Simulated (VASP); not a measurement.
# BiB in VASP: settings compared, part 2 of 2

VASP 6.6.1. The steps go on from the part before.

## 4. Single point, r2SCAN (biaxial xy strain +3.4%)

Input file POSCAR:

```
BiB
1.0
    3.9950733185      0.0000000000      0.0000000000
   -1.9975366593      3.4598349838      0.0000000000
    0.0000000000      0.0000000000      6.3754468493
B Bi
2 2
Direct
    0.3333333333      0.6666666667     -0.0016780006
    0.6666666667      0.3333333333      0.4983219994
    0.3333333333      0.6666666667      0.3766780006
    0.6666666667      0.3333333333      0.8766780006
```

Input file INCAR.step1:

```
ALGO = Normal
EDIFF = 1E-4
ENCUT = 520
GGA = PE
ISMEAR = -1
LASPH = T
LCHARG = F
LREAL = F
LWAVE = T
NBANDS = 26
NELM = 100
PREC = Accurate
SIGMA = 0.02
```

Input file INCAR.step2:

```
ALGO = Normal
EDIFF = 1E-6
ENCUT = 520
ISIF = 2
ISMEAR = -1
ISTART = 1
LASPH = T
LCHARG = F
LMIXTAU = T
LREAL = F
LWAVE = F
METAGGA = R2SCAN
NBANDS = 26
NELM = 100
PREC = Accurate
SIGMA = 0.02
```

Input file KPOINTS:

```
k-points
0
Gamma
  12 12 4
```

Potentials or basis: VASP PAW PBE potentials, release 64 (B, Bi_d).

On the command line:

```sh
$ cat potpaw_PBE.64/B/POTCAR potpaw_PBE.64/Bi_d/POTCAR > POTCAR
$ cp INCAR.step1 INCAR
$ mpirun -np 1 vasp_std > vasp.out
$ cp INCAR.step2 INCAR
$ mpirun -np 1 vasp_std > vasp.out
```

OUTCAR:

```text
EDIFF = 1E-6
   ENCUT = 520
   ISIF = 2
   ISMEAR = -1
   ISTART = 1
   LASPH = T
   LREAL = F
   METAGGA = R2SCAN
   NELM = 100
   PREC = Accurate

 ion  position               nearest neighbor table
   1  0.333  0.667  0.998-   3 2.41   4 2.43   4 2.43   4 2.43
   2  0.667  0.333  0.498-   4 2.41   3 2.43   3 2.43   3 2.43
   3  0.333  0.667  0.377-   1 2.41   2 2.43   2 2.43   2 2.43
   4  0.667  0.333  0.877-   2 2.41   1 2.43   1 2.43   1 2.43

  LATTYP: Found a hexagonal cell.
 ALAT       =     3.9950733185
 C/A-ratio  =     1.5958272455

  Lattice vectors:

 A1 = (   3.9950733185,   0.0000000000,   0.0000000000)
 A2 = (  -1.9975366593,   3.4598349838,   0.0000000000)
 A3 = (   0.0000000000,   0.0000000000,   6.3754468493)

Analysis of symmetry for initial positions (statically):
=====================================================================
 Subroutine PRICEL returns:
 Original cell was already a primitive cell.

[... 166 lines left out ...]

 Free energy of the ion-electron system (eV)
  ---------------------------------------------------
  ext. energy  EPLUGINS =         0.00000000
  ---------------------------------------------------
  free energy    TOTEN  =      -128.47448760 eV

  energy without entropy =     -128.47433517  energy(sigma->0) =     -128.47441139

 E-fermi :   6.3105     XC(G=0): -10.4356

 val. band max:        6.2632542049   @ k =   0.0000   0.0000   0.2500
 cond. band min:       6.3250801151   @ k =   0.0000   0.0000   0.0000
 fundamental gap:      0.0618259102
 Fermi energy:         6.3105353283

 k-point     1 :       0.0000    0.0000    0.0000
  band No.  band energies     occupation
      1     -17.3944      2.00000
      2     -17.3936      2.00000
      3     -17.3859      2.00000
      4     -17.3859      2.00000
      5     -17.3731      2.00000
      6     -17.3731      2.00000
[... 685 lines left out ...]
     25      13.1064      0.00000
     26      13.5834      0.00000

 [... further k-points ...]
[... 5 lines left out ...]
  --------------------------------------------------------------------------------------
  -------------------------------------------------------------------------------------
  Total       -3.3320382     -3.3320382     -0.6677182      0.0000000     -0.0000000      0.0000000
  in kB      -60.5800715    -60.5800715    -12.1398415      0.0000000     -0.0000000      0.0000000
  external PRESSURE =     -44.4333282 kB  Pullay stress =       0.0000000 kB

 VOLUME and BASIS-vectors are now :
 -----------------------------------------------------------------------------
  energy-cutoff  :      520.00
  volume of cell :       88.12
      direct lattice vectors                 reciprocal lattice vectors
     3.995073318  0.000000000  0.000000000     0.250308297  0.144515563  0.000000000
    -1.997536659  3.459834984  0.000000000     0.000000000  0.289031126  0.000000000
     0.000000000  0.000000000  6.375446849     0.000000000  0.000000000  0.156851751

 POSITION                                       TOTAL-FORCE (eV/Angst)
 -----------------------------------------------------------------------------------
     -0.00000      2.30656      6.36475         0.000000      0.000000      0.036425
      1.99754      1.15328      3.17703        -0.000000     -0.000000      0.036425
     -0.00000      2.30656      2.40149        -0.000000      0.000000     -0.036425
      1.99754      1.15328      5.58921        -0.000000     -0.000000     -0.036425
 -----------------------------------------------------------------------------------
    total drift:                               -0.000000      0.000000     -0.000833

  FREE ENERGIE OF THE ION-ELECTRON SYSTEM (eV)
  ---------------------------------------------------
  free  energy   TOTEN  =      -128.4744875988 eV

  energy  without entropy=     -128.4743351743  energy(sigma->0) =     -128.47441139
```

Wall time 5.5 min (1 thread of Intel Xeon Platinum 8275CL at 3.00GHz (Skylake/Cascade Lake), shared host); peak memory 0.28 GiB.

What came out:

```
Free energy            : -128.4745 eV
Pressure               : -4.4 GPa
Largest force          : 0.036 eV/Å
Band gap on the k mesh : zero (bands 18 and 19 overlap by 0.14 eV)
```

Forces on the atoms (eV/Å):
```
B    0.000  0.000  0.036
B    0.000  0.000  0.036
Bi   0.000  0.000 -0.036
Bi   0.000  0.000 -0.036
```

Stress tensor (GPa, compression positive):
```
-6.06  0.00  0.00
 0.00 -6.06  0.00
 0.00  0.00 -1.21
```

Caveat: the cell differs from its parent crystal (biaxial xy strain +3.4%); the cell stands under tension; the structure was generated, so it needn't be the stable form of BiB; the PAW data sets were made with another functional, which shifts forces and pressure a little; spin-orbit coupling is left out, which moves the levels of the heavy elements.

## 5. Overview

```tsv
level	cell	gap on the mesh (eV)	pressure (GPa)	largest force (eV/Å)
PBE	a = 3.995, b = 3.995, c = 6.375 Å, angles 90.0, 90.0, 120.0°, 4 atoms, biaxial xy strain +3.4%	none	-3.1	0.01
PBE	a = 3.854, b = 3.863, c = 6.375 Å, angles 90.0, 90.0, 119.9°, 4 atoms, uniaxial x strain -0.3%	0.09	1.5	-
r2SCAN	a = 3.995, b = 3.995, c = 6.375 Å, angles 90.0, 90.0, 120.0°, 4 atoms, biaxial xy strain +3.4%	none	-4.4	0.04
```

Alike in all rows: task single point; potentials or basis VASP PAW PBE potentials, release 64 (B, Bi_d); no spin polarisation; k mesh 12 × 12 × 4; cutoff (eV) 520; smearing fermi-dirac 0.02 eV.

Caveats: the structure was generated, so it needn't be the stable form of BiB; spin-orbit coupling is left out, which moves the levels of the heavy elements; the cell stands under tension (at least some runs); the PAW data sets were made with another functional, which shifts forces and pressure a little (at least some runs).

Absolute energies hang on the potentials; compare differences alone.

The gap in the log of VASP goes by the Fermi energy; the results here count the filled bands.